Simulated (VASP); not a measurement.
# LaP (R-3m) in VASP: notebook, part 3 of 4

VASP 6.6.1. Earlier steps stand in the parts before.

## Step 5: Electric field gradients, LDA (equal xy, yz and zx shear strains of +1 %)

Input file INCAR:

```
  PREC = Accurate
  ENCUT = 520
  EDIFF = 1E-8
  ISMEAR = -1
  SIGMA = 0.03
  LREAL = F
  LASPH = T
  NELM = 100
  ALGO = Normal
  ISIF = 2
  LWAVE = F
  LCHARG = F
  LEFG = T
  NBANDS = 15
```

Input file KPOINTS:

```
Automatic mesh
0
Gamma
  10 10 10
```

Input file POSCAR:

```
LaP
1.0
    0.0301250000      3.0275625000      3.0275625000
    3.0275625000      0.0301250000      3.0275625000
    3.0275625000      3.0275625000      0.0301250000
La P
1 1
Direct
    0.0000000000      0.0000000000      0.0000000000
    0.5000000000      0.5000000000      0.5000000000
```

Potentials or basis: VASP PAW LDA potentials, release 64 (La, P).

Run with:

```
$ cat potpaw_LDA.64/La/POTCAR potpaw_LDA.64/P/POTCAR > POTCAR
$ mpirun -np 1 vasp_std > vasp.out
```

OUTCAR:

```text
PREC = Accurate
   ENCUT = 520
   EDIFF = 1E-8
   ISMEAR = -1
   LREAL = F
   LASPH = T
   NELM = 100
   ISIF = 2

 ion  position               nearest neighbor table
   1  0.000  0.000  0.000-   2 3.01   2 3.01   2 3.01   2 3.01   2 3.01   2 3.01
   2  0.500  0.500  0.500-   1 3.01   1 3.01   1 3.01   1 3.01   1 3.01   1 3.01

  LATTYP: Found a trigonal (rhomboedric) cell.
 ALAT       =     4.2817259252
 COS(alpha) =     0.5099250056

  Lattice vectors:

 A1 = (   0.0301250000,   3.0275625000,   3.0275625000)
 A2 = (   3.0275625000,   0.0301250000,   3.0275625000)
 A3 = (   3.0275625000,   3.0275625000,   0.0301250000)

Analysis of symmetry for initial positions (statically):
=====================================================================
 Subroutine PRICEL returns:
 Original cell was already a primitive cell.

 Routine SETGRP: Setting up the symmetry group for a
 trigonal (rhombohedral) supercell.

 Subroutine GETGRP returns: Found 12 space group operations
 (whereof 12 operations were pure point group operations)
 out of a pool of 12 trial point group operations.

The static configuration has the point symmetry D_3d.

Analysis of symmetry for dynamics (positions and initial velocities):
=====================================================================
 Subroutine PRICEL returns:
 Original cell was already a primitive cell.

 Routine SETGRP: Setting up the symmetry group for a
 trigonal (rhombohedral) supercell.

 Subroutine GETGRP returns: Found 12 space group operations
 (whereof 12 operations were pure point group operations)
 out of a pool of 12 trial point group operations.

The dynamic configuration has the point symmetry D_3d.

 Subroutine INISYM returns: Found 12 space group operations
 (whereof 12 operations are pure point group operations),
 and found     1 'primitive' translations

----------------------------------------------------------------------------------------

                                     Primitive cell

  volume of cell :      54.6737

  direct lattice vectors                    reciprocal lattice vectors
     0.030125000  3.027562500  3.027562500    -0.167634937  0.165983362  0.165983362
     3.027562500  0.030125000  3.027562500     0.165983362 -0.167634937  0.165983362
     3.027562500  3.027562500  0.030125000     0.165983362  0.165983362 -0.167634937

  length of vectors
     4.281725925  4.281725925  4.281725925     0.288448305  0.288448305  0.288448305

  position of ions in fractional coordinates (direct lattice)
     0.000000000  0.000000000  0.000000000
     0.500000000  0.500000000  0.500000000

  ion indices of the primitive-cell ions
   primitive index   ion index
                 1           1
                 2           2

----------------------------------------------------------------------------------------

 KPOINTS: Automatic mesh

Automatic generation of k-mesh.
 Grid dimensions read from file:
 generate k-points for:   10   10   10

 Generating k-lattice:

  Cartesian coordinates                     Fractional coordinates (reciprocal lattice)
[... 81 lines left out ...]
  volume/ion in A,a.u.               =      27.34       184.48
  Fermi-wavevector in a.u.,A,eV,Ry     =   1.086898  2.053938 16.073191  1.181346
  Thomas-Fermi vector in A             =   2.223045
   LORBIT       =      0    0 simple, 1 ext, 2 COOP (PROOUT), +10 PAW based schemes
   GGA     = CA    functional components
   LHFCALC =     F    Hartree Fock is set to
   AEXX    =    0.0000 exact exchange contribution
   IVDW    =     0    specifies the selected vdW correction
   LEPSILON=     F    determine dielectric tensor
   LRPA    =     F    only Hartree local field effects (RPA)
 non-spin polarized calculation
  energy-cutoff  :      520.00
  volume of cell :       54.67
 maximum number of plane-waves:      1486
   NGX = 15   NGY = 15   NGZ = 15

 number of electron      15.9999999 magnetization

 Free energy of the ion-electron system (eV)
  ---------------------------------------------------
  ext. energy  EPLUGINS =         0.00000000
  ---------------------------------------------------
  free energy    TOTEN  =       -14.68197123 eV

  energy without entropy =      -14.68113024  energy(sigma->0) =      -14.68155073

 E-fermi :   6.2740     XC(G=0):  -9.9352

 val. band max:        6.2631770995   @ k =   0.1000   0.1000  -0.0000
 cond. band min:       6.3511270900   @ k =   0.0000   0.0000   0.0000
 fundamental gap:      0.0879499905
 Fermi energy:         6.2740444556

 k-point     1 :       0.0000    0.0000    0.0000
  band No.  band energies     occupation
      1     -25.3392      2.00000
      2      -8.9062      2.00000
      3      -8.8940      2.00000
      4      -8.8940      2.00000
      5      -2.8325      2.00000
      6       6.3511      0.14227
      7       6.4050      0.02512
      8       6.4050      0.02512
      9       7.9253      0.00000
     10       8.0611      0.00000
     11       8.0611      0.00000
     12       8.7857      0.00000
     13       8.9145      0.00000
     14       8.9145      0.00000
[... 401 lines left out ...]
      2      -9.3588      2.00000
      3      -9.0678      2.00000
      4      -9.0582      2.00000
      5      -2.1896      2.00000
      6       4.5661      2.00000
      7       5.6856      2.00000
      8       5.8839      2.00000
      9       6.8137      0.00000
     10       9.0305      0.00000
     11       9.0670      0.00000
     12       9.1010      0.00000
     13       9.1202      0.00000
     14       9.2394      0.00000
     15       9.4725      0.00000

 [... further k-points ...]

------------------------ aborting loop because EDIFF is reached ----------------------------------------

  FORCE on cell =-STRESS in cart. coord.  units (eV):
  Direction    XX          YY          ZZ          XY          YZ          ZX
  --------------------------------------------------------------------------------------
  -------------------------------------------------------------------------------------
  Total       -1.1136283     -1.1136283     -1.1136283     -0.1166504     -0.1166504     -0.1166504
  in kB      -32.6341376    -32.6341376    -32.6341376     -3.4183629     -3.4183629     -3.4183629
  external PRESSURE =     -32.6341376 kB  Pullay stress =       0.0000000 kB

 VOLUME and BASIS-vectors are now :
 -----------------------------------------------------------------------------
  energy-cutoff  :      520.00
  volume of cell :       54.67
      direct lattice vectors                 reciprocal lattice vectors
     0.030125000  3.027562500  3.027562500    -0.167634937  0.165983362  0.165983362
     3.027562500  0.030125000  3.027562500     0.165983362 -0.167634937  0.165983362
     3.027562500  3.027562500  0.030125000     0.165983362  0.165983362 -0.167634937

 POSITION                                       TOTAL-FORCE (eV/Angst)
 -----------------------------------------------------------------------------------
      0.00000      0.00000      0.00000         0.000000      0.000000      0.000000
      3.04263      3.04263      3.04263        -0.000000     -0.000000     -0.000000
 -----------------------------------------------------------------------------------
    total drift:                                0.000000     -0.000000     -0.000000

  FREE ENERGIE OF THE ION-ELECTRON SYSTEM (eV)
  ---------------------------------------------------
  free  energy   TOTEN  =       -14.6819712275 eV

  energy  without entropy=      -14.6811302359  energy(sigma->0) =      -14.68155073

 Electric field gradients (V/A^2)
---------------------------------------------------------------------
 ion       V_xx      V_yy      V_zz      V_xy      V_xz      V_yz
---------------------------------------------------------------------
   1       0.000    -0.000    -0.000    -1.653    -1.653    -1.653
   2       0.000     0.000     0.000    -0.024    -0.024    -0.024
---------------------------------------------------------------------

 Electric field gradients after diagonalization (V/A^2)
 (convention: |V_zz| > |V_xx| > |V_yy|)
----------------------------------------------------------------------
 ion       V_xx      V_yy      V_zz     asymmetry (V_yy - V_xx)/ V_zz
----------------------------------------------------------------------
   1       1.653     1.653    -3.306       0.000
   2       0.024     0.024    -0.049       0.000
----------------------------------------------------------------------

           NMR quadrupolar parameters

 Cq : quadrupolar parameter    Cq=e*Q*V_zz/h
 eta: asymmetry parameters     (V_yy - V_xx)/ V_zz
 Q  : nuclear electric quadrupole moment in mb (millibarn)
----------------------------------------------------------------------
 ion       Cq(MHz)       eta       Q (mb)
----------------------------------------------------------------------
   1      -0.008       0.000       1.000
   2      -0.000       0.000       1.000
----------------------------------------------------------------------
```

OSZICAR:

```text
N       E                     dE             d eps       ncg     rms          rms(c)
DAV:   1     0.123271096055E+03    0.12327E+03   -0.57386E+03  3528   0.139E+03
DAV:   2    -0.149730497927E+01   -0.12477E+03   -0.11283E+03  4320   0.198E+02
DAV:   3    -0.144544160308E+02   -0.12957E+02   -0.12415E+02  5169   0.980E+01
DAV:   4    -0.150409495159E+02   -0.58653E+00   -0.58393E+00  6094   0.168E+01
DAV:   5    -0.150597146246E+02   -0.18765E-01   -0.18760E-01  4840   0.267E+00    0.422E+00
DAV:   6    -0.147069664301E+02    0.35275E+00   -0.14190E+00  5990   0.492E+00    0.285E+00
DAV:   7    -0.146877626983E+02    0.19204E-01   -0.68250E-02  5967   0.157E+00    0.136E+00
DAV:   8    -0.146823858908E+02    0.53768E-02   -0.13313E-02  6146   0.123E+00    0.209E-01
DAV:   9    -0.146820142611E+02    0.37163E-03   -0.14314E-03  6449   0.353E-01    0.131E-01
DAV:  10    -0.146819941404E+02    0.20121E-04   -0.62930E-04  6034   0.266E-01    0.448E-02
DAV:  11    -0.146819789360E+02    0.15204E-04   -0.33989E-04  6215   0.180E-01    0.160E-02
DAV:  12    -0.146819713411E+02    0.75949E-05   -0.60402E-05  6124   0.688E-02    0.321E-03
DAV:  13    -0.146819712890E+02    0.52085E-07   -0.14751E-06  5161   0.983E-03    0.182E-03
DAV:  14    -0.146819712281E+02    0.60948E-07   -0.61670E-07  6108   0.571E-03    0.263E-04
DAV:  15    -0.146819712275E+02    0.53819E-09   -0.12805E-08  3438   0.788E-04
   1 F= -.14681971E+02 E0= -.14681551E+02  d E =-.840992E-03
```

It took 85 s on 1 thread of Intel Xeon Platinum 8375C at 2.90GHz (Ice Lake), shared host; peak memory 0.24 GiB.

What came out:

```
Free energy                             : -14.6820 eV
Pressure                                : -3.3 GPa
Band gap on the k mesh                  : zero (bands 8 and 9 overlap by 0.19 eV)
Largest electric field gradient by atom : La -3.3; P -0.0 V/Å²
```

Electric field gradients, principal values (V/Å²):
```csv
atom,least,middle,greatest (by size)
1 La,1.653,1.653,-3.306
2 P,0.024,0.024,-0.049
```

Caveat: the cell differs from its parent crystal (equal xy, yz and zx shear strains of +1 %); the cell stands under tension; semilocal functionals underestimate gaps, and a narrow one can read as zero; without QUAD_EFG the Cq values of the log hold for a quadrupole moment of 1 mb, not for the nuclei; spin-orbit coupling is left out, which moves the levels of the heavy elements.

(Part 3 of 4 ends here.)

The gap in the log of VASP goes by the Fermi energy; the results here count the filled bands.